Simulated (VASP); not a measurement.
# HOs12 (a cell with a defect) in VASP: single point with PBEsol

Aim: the single point of HOs12 (a cell with a defect) with PBEsol.

Everything below comes from runs of VASP 6.6.1. Logs are shortened: lines on timing, memory, paths and dates and some standing lists are left out, and cuts for length are marked.

### Step 1. The cell of the first run

The cell holds a defect, 13 atoms: a = 5.480 Å, b = 8.220 Å, c = 4.326 Å, α = 90.00°, β = 90.00°, γ = 120.00°.

### Step 2. Single point, PBEsol

Input file INCAR:

```
SYSTEM = HOs12
  PREC = Accurate
  ENCUT = 420
  EDIFF = 1E-6
  ISMEAR = 0
  SIGMA = 0.05
  LREAL = .False.
  LASPH = .True.
  NELM = 120
  ALGO = Normal
  ISIF = 2
  LWAVE = .False.
  LCHARG = .False.
  GGA = PS
  NBANDS = 108
  GGA_COMPAT = .False.
```

Input file KPOINTS:

```
Automatic mesh
0
Gamma
  4 3 4
  0 0 0
```

Input file POSCAR:

```
HOs12
1.0
    5.4800000000      0.0000000000      0.0000000000
   -4.1100000000      7.1187290000      0.0000000000
    0.0000000000      0.0000000000      4.3264600000
Os H
12 1
Direct
   -0.0129373756     -0.0158386420      0.0050260490
    0.1649131497      0.2219890657      0.4938913107
   -0.0085843979      0.3402641118      0.0037515659
    0.1643913331      0.5557723858      0.5004393892
    0.0044995003      0.6694088228     -0.0006349302
    0.1648211212      0.8872870424      0.5005632781
    0.5002117602      0.0009560695     -0.0004650453
    0.6664563514      0.2235622398      0.5009259302
    0.5209488683      0.3424366906      0.0047681014
    0.6680902881      0.5568361993      0.5008494242
    0.4977823480      0.6672604056     -0.0002050175
    0.6625423808      0.8867567511      0.4999778110
    0.1673951739      0.2200894289     -0.0622196900
```

Potentials or basis: VASP PAW PBE potentials, release 64 (Os_sv_GW, H).

Command:

```console
cat potpaw_PBE.64/Os_sv_GW/POTCAR potpaw_PBE.64/H/POTCAR > POTCAR
mpirun -np 1 vasp_std > vasp.out
```

OUTCAR:

```text
SYSTEM = HOs12
   PREC = Accurate
   ENCUT = 420
   EDIFF = 1E-6
   ISMEAR = 0
   LREAL = .False.
   LASPH = .True.
   NELM = 120
   ISIF = 2
   GGA = PS

 ion  position               nearest neighbor table
   1  0.987  0.984  0.005-  13 1.70   5 2.64   6 2.64  12 2.64  11 2.64   6 2.67  12 2.67   2 2.71
                             7 2.74   7 2.75   2 2.79   3 2.92   9 2.94
   2  0.165  0.222  0.494-  13 1.92   3 2.70   9 2.71   1 2.71   8 2.74   8 2.74   4 2.75   6 2.75
                            12 2.75  10 2.76   3 2.76   9 2.78   1 2.79
   3  0.991  0.340  0.004-  13 1.71   9 2.59   4 2.64   8 2.65   4 2.66   8 2.67   5 2.67   2 2.70
                            11 2.73   7 2.74   2 2.76   9 2.89   1 2.92
   4  0.164  0.556  0.500-   3 2.64   3 2.66   5 2.67   5 2.68  11 2.68  11 2.68   6 2.72  10 2.72
                            12 2.73   8 2.73   2 2.75  10 2.76
   5  0.004  0.669  0.999-   1 2.64   6 2.66   6 2.67   4 2.67   9 2.67   3 2.67   4 2.68  10 2.68
                            10 2.69  11 2.71   7 2.72  11 2.77
   6  0.165  0.887  0.501-   1 2.64   5 2.66   5 2.67   1 2.67   7 2.68   7 2.69  10 2.72   4 2.72
                            12 2.73  12 2.75   2 2.75   8 2.76
   7  0.500  0.001  1.000-   8 2.68  12 2.68   6 2.68  12 2.68   8 2.69   6 2.69   5 2.72  11 2.74
                             1 2.74   3 2.74   1 2.75   9 2.75
   8  0.666  0.224  0.501-   9 2.64   3 2.65   3 2.67   9 2.67   7 2.68   7 2.69   4 2.73  10 2.74
                             2 2.74   2 2.74   6 2.76  12 2.76
   9  0.521  0.342  0.005-  13 1.70   3 2.59  10 2.63   8 2.64  10 2.66   8 2.67   5 2.67   2 2.71
                            11 2.74   7 2.75   2 2.78   3 2.89   1 2.94
  10  0.668  0.557  0.501-   9 2.63   9 2.66   5 2.68  11 2.68  11 2.69   5 2.69   6 2.72   4 2.72
                            12 2.73   8 2.74   2 2.76   4 2.76
  11  0.498  0.667  1.000-   1 2.64  12 2.67  12 2.67   4 2.68   4 2.68  10 2.68  10 2.69   5 2.71
                             3 2.73   9 2.74   7 2.74   5 2.77
  12  0.663  0.887  0.500-   1 2.64  11 2.67  11 2.67   1 2.67   7 2.68   7 2.68   4 2.73  10 2.73
                             6 2.73   6 2.75   2 2.75   8 2.76
  13  0.167  0.220  0.938-   9 1.70   1 1.70   3 1.71   2 1.92

  LATTYP: Found a simple monoclinic cell.
 ALAT       =     5.4800000000
 B/A-ratio  =     0.7895000000
 C/A-ratio  =     1.3228756879
 COS(beta)  =    -0.1889822319

  Lattice vectors:

 A1 = (   5.4800000000,   0.0000000000,   0.0000000000)
 A2 = (   0.0000000000,   0.0000000000,   4.3264600000)
 A3 = (  -1.3700000000,  -7.1187290000,   0.0000000000)

Analysis of symmetry for initial positions (statically):
=====================================================================
 Subroutine PRICEL returns:
 Original cell was already a primitive cell.

 Routine SETGRP: Setting up the symmetry group for a
 simple monoclinic supercell.

 Subroutine GETGRP returns: Found  1 space group operations
 (whereof  1 operations were pure point group operations)
 out of a pool of  4 trial point group operations.

The static configuration has the point symmetry C_1 .

Analysis of symmetry for dynamics (positions and initial velocities):
=====================================================================
 Subroutine PRICEL returns:
 Original cell was already a primitive cell.

 Routine SETGRP: Setting up the symmetry group for a
 simple monoclinic supercell.

 Subroutine GETGRP returns: Found  1 space group operations
 (whereof  1 operations were pure point group operations)
 out of a pool of  4 trial point group operations.

The dynamic configuration has the point symmetry C_1 .

 Subroutine INISYM returns: Found  1 space group operations
 (whereof  1 operations are pure point group operations),
 and found     1 'primitive' translations

----------------------------------------------------------------------------------------

                                     Primitive cell

  volume of cell :     168.7780

  direct lattice vectors                    reciprocal lattice vectors
     5.480000000  0.000000000  0.000000000     0.182481752  0.105355886  0.000000000
    -4.110000000  7.118729000  0.000000000     0.000000000  0.140474514  0.000000000
     0.000000000  0.000000000  4.326460000     0.000000000  0.000000000  0.231135848

  length of vectors
     5.480000000  8.220000157  4.326460000     0.210711776  0.140474514  0.231135848

  position of ions in fractional coordinates (direct lattice)
     0.987062624  0.984161358  0.005026049
     0.164913150  0.221989066  0.493891311
     0.991415602  0.340264112  0.003751566
     0.164391333  0.555772386  0.500439389
     0.004499500  0.669408823  0.999365070
[... 45 lines left out ...]

 Subroutine IBZKPT returns following result:
 ===========================================

 Found     26 irreducible k-points:

 Following reciprocal coordinates:
            Coordinates               Weight
  0.000000  0.000000  0.000000      1.000000
  0.250000  0.000000  0.000000      2.000000
  0.500000  0.000000  0.000000      1.000000
  0.000000  0.333333  0.000000      2.000000
  0.250000  0.333333  0.000000      2.000000
  0.500000  0.333333  0.000000      2.000000
[... 16 lines left out ...]
  0.000000  0.333333  0.500000      2.000000
  0.250000  0.333333  0.500000      2.000000
 [... further k-points ...]
   k-points           NKPTS =     26   k-points in BZ     NKDIM =     26   number of bands    NBANDS=    108
   number of dos      NEDOS =    301   number of ions     NIONS =     13
   total plane-waves  NPLWV =  67200
   dimension x,y,z NGX =    40 NGY =   56 NGZ =   30
   dimension x,y,z NGXF=    80 NGYF=  112 NGZF=   60
   ions per type =              12   1
   NGX,Y,Z   is equivalent  to a cutoff of  12.13, 11.33, 11.53 a.u.
   NGXF,Y,Z  is equivalent  to a cutoff of  24.27, 22.65, 23.06 a.u.
 SYSTEM =  HOs12
   PREC   = accura    normal or accurate (medium, high low for compatibility)
   ISTART =      0    job   : 0-new  1-cont  2-samecut
   ICHARG =      2    charge: 1-file 2-atom 10-const
   ISPIN  =      1    spin polarized calculation?
   LNONCOLLINEAR =      F non collinear calculations
   LSORBIT =      F    spin-orbit coupling
   LASPH  =      T    aspherical Exc in radial PAW
   ENCUT  =  420.0 eV  30.87 Ry    5.56 a.u.   9.16 13.74  7.23*2*pi/ulx,y,z
   NELM   =    120;   NELMIN=  2; NELMDL= -5     # of ELM steps
   EDIFF  = 0.1E-05   stopping-criterion for ELM
   LREAL  =      F    real-space projection
   EDIFFG = 0.1E-04   stopping-criterion for IOM
   NSW    =      0    number of steps for IOM
   IBRION =     -1    ionic relax: 0-MD 1-quasi-New 2-CG
   NFREE  =      0    steps in history (QN), initial steepest desc. (CG)
   ISIF   =      2    stress and relaxation
   ISYM   =      2    0-nonsym 1-usesym 2-fastsym
   POTIM  = 0.5000    time-step for ionic-motion
   TEBEG  =    0.0;   TEEND  =   0.0 temperature during run
   PSTRESS=    0.0 pullay stress
   NELECT =     193.0000    total number of electrons
   NUPDOWN=      -1.0000    fix difference up-down
   EMIN   =  10.00;   EMAX   =-10.00  energy-range for DOS
   EFERMI =   0.00;   METHOD = LEGACY
   ISMEAR =     0;   SIGMA  =   0.05  broadening in eV -4-tet -1-fermi 0-gaus
   EFERMI_NEDOS =   21; number of points for ismear=-14 and -15
   IALGO  =     38    algorithm
   IMIX   =      4    mixing-type and parameters
     AMIX     =   0.40;   BMIX     =  1.00
     AMIX_MAG =   1.60;   BMIX_MAG =  1.00
  volume/ion in A,a.u.               =      12.98        87.61
  Fermi-wavevector in a.u.,A,eV,Ry     =   1.711941  3.235099 39.875148  2.930741
  Thomas-Fermi vector in A             =   2.789962
   LORBIT       =      0    0 simple, 1 ext, 2 COOP (PROOUT), +10 PAW based schemes
   GGA     = PS    functional components
   LHFCALC =     F    Hartree Fock is set to
   AEXX    =    0.0000 exact exchange contribution
   IVDW    =     0    specifies the selected vdW correction
   LEPSILON=     F    determine dielectric tensor
   LRPA    =     F    only Hartree local field effects (RPA)
 non-spin polarized calculation
 Gauss-broadening in eV      SIGMA  =   0.05
  energy-cutoff  :      420.00
  volume of cell :      168.78
 maximum number of plane-waves:      3318
 NGX is ok and might be reduce to    40

 number of electron     193.0000009 magnetization

 Free energy of the ion-electron system (eV)
  ---------------------------------------------------
  ext. energy  EPLUGINS =         0.00000000
  ---------------------------------------------------
  free energy    TOTEN  =      -162.38258808 eV

  energy without entropy =     -162.37717448  energy(sigma->0) =     -162.37988128

 E-fermi :  13.7816     XC(G=0): -14.7550

 val. band max:       13.7681767512   @ k =   0.0000   0.0000   0.2500
 cond. band min:      13.8351615060   @ k =  -0.2500  -0.0000   0.2500
 fundamental gap:      0.0669847548
 Fermi energy:        13.7816148612

 k-point     1 :       0.0000    0.0000    0.0000
  band No.  band energies     occupation
      1     -73.0120      2.00000
      2     -72.9587      2.00000
      3     -72.9303      2.00000
      4     -72.9227      2.00000
      5     -72.9024      2.00000
      6     -72.8788      2.00000
[... 2653 lines left out ...]
    107      15.4497      0.00000
    108      15.5010      0.00000

 [... further k-points ...]

------------------------ aborting loop because EDIFF is reached ----------------------------------------

  FORCE on cell =-STRESS in cart. coord.  units (eV):
  Direction    XX          YY          ZZ          XY          YZ          ZX
  --------------------------------------------------------------------------------------
  -------------------------------------------------------------------------------------
  Total        1.9173087      2.5284745     -0.7659039      0.3504363     -0.0212149      0.0872696
  in kB       18.2006509     24.0023321     -7.2705814      3.3266257     -0.2013894      0.8284338
  external PRESSURE =      11.6441339 kB  Pullay stress =       0.0000000 kB

 VOLUME and BASIS-vectors are now :
 -----------------------------------------------------------------------------
  energy-cutoff  :      420.00
  volume of cell :      168.78
      direct lattice vectors                 reciprocal lattice vectors
     5.480000000  0.000000000  0.000000000     0.182481752  0.105355886  0.000000000
    -4.110000000  7.118729000  0.000000000     0.000000000  0.140474514  0.000000000
     0.000000000  0.000000000  4.326460000     0.000000000  0.000000000  0.231135848

 POSITION                                       TOTAL-FORCE (eV/Angst)
 -----------------------------------------------------------------------------------
      1.36420      7.00598      0.02174        -0.005439      0.024448      0.120802
     -0.00865      1.58028      2.13680         0.001131     -0.009773     -0.001445
      4.03447      2.42225      0.01623         0.024381     -0.011129      0.119116
     -1.38336      3.95639      2.16513         0.002115     -0.001831      0.051038
     -2.72661      4.76534      4.32371         0.012970      0.006338      0.024268
     -2.74353      6.31636      2.16567         0.011653      0.014858      0.050832
      2.73723      0.00681      4.32445         0.001643      0.013643      0.053646
      2.73334      1.59148      2.16724         0.000843      0.007024      0.068572
      1.44738      2.43771      0.02063        -0.027586     -0.009140      0.121422
      1.37254      3.96397      2.16690         0.001591      0.004850      0.063566
     -0.01459      4.75005      4.32557        -0.005130     -0.007336      0.042245
     -0.01384      6.31258      2.16313        -0.012806     -0.009753      0.047104
      0.01276      1.56676      4.05727        -0.005365     -0.022200     -0.761166
 -----------------------------------------------------------------------------------
    total drift:                               -0.000005     -0.000303     -0.000379

  FREE ENERGIE OF THE ION-ELECTRON SYSTEM (eV)
  ---------------------------------------------------
  free  energy   TOTEN  =      -162.3825880809 eV

  energy  without entropy=     -162.3771744799  energy(sigma->0) =     -162.37988128
```

Run time: 17 min. Hardware: 1 thread of AMD EPYC, shared host; peak memory 0.37 GiB.

What came out:

```yaml
Free_energy: -162.3826 eV
Pressure: 1.2 GPa
Largest_force: 0.762 eV/Å
Band_gap_on_the_k_mesh: zero (an odd number of electrons rules out a gap without spin polarisation)
```

Forces in eV/Å, atoms in the order of the input:
```
Os  -0.005  0.024  0.121
Os   0.001 -0.010 -0.001
Os   0.024 -0.011  0.119
Os   0.002 -0.002  0.051
Os   0.013  0.006  0.024
Os   0.012  0.015  0.051
Os   0.002  0.014  0.054
Os   0.001  0.007  0.069
Os  -0.028 -0.009  0.121
Os   0.002  0.005  0.064
Os  -0.005 -0.007  0.042
Os  -0.013 -0.010  0.047
H   -0.005 -0.022 -0.761
```

Stress tensor (GPa, compression positive):
```
 1.82  0.33  0.08
 0.33  2.40 -0.02
 0.08 -0.02 -0.73
```

Caveat: the k points lie up to 0.36 Å⁻¹ apart, too coarse for converged energies and pressures of a metal; the PAW data sets were made with another functional, which shifts forces and pressure a little; spin-orbit coupling is left out, which moves the levels of the heavy elements.

The gap in the log of VASP goes by the Fermi energy; the results here count the filled bands.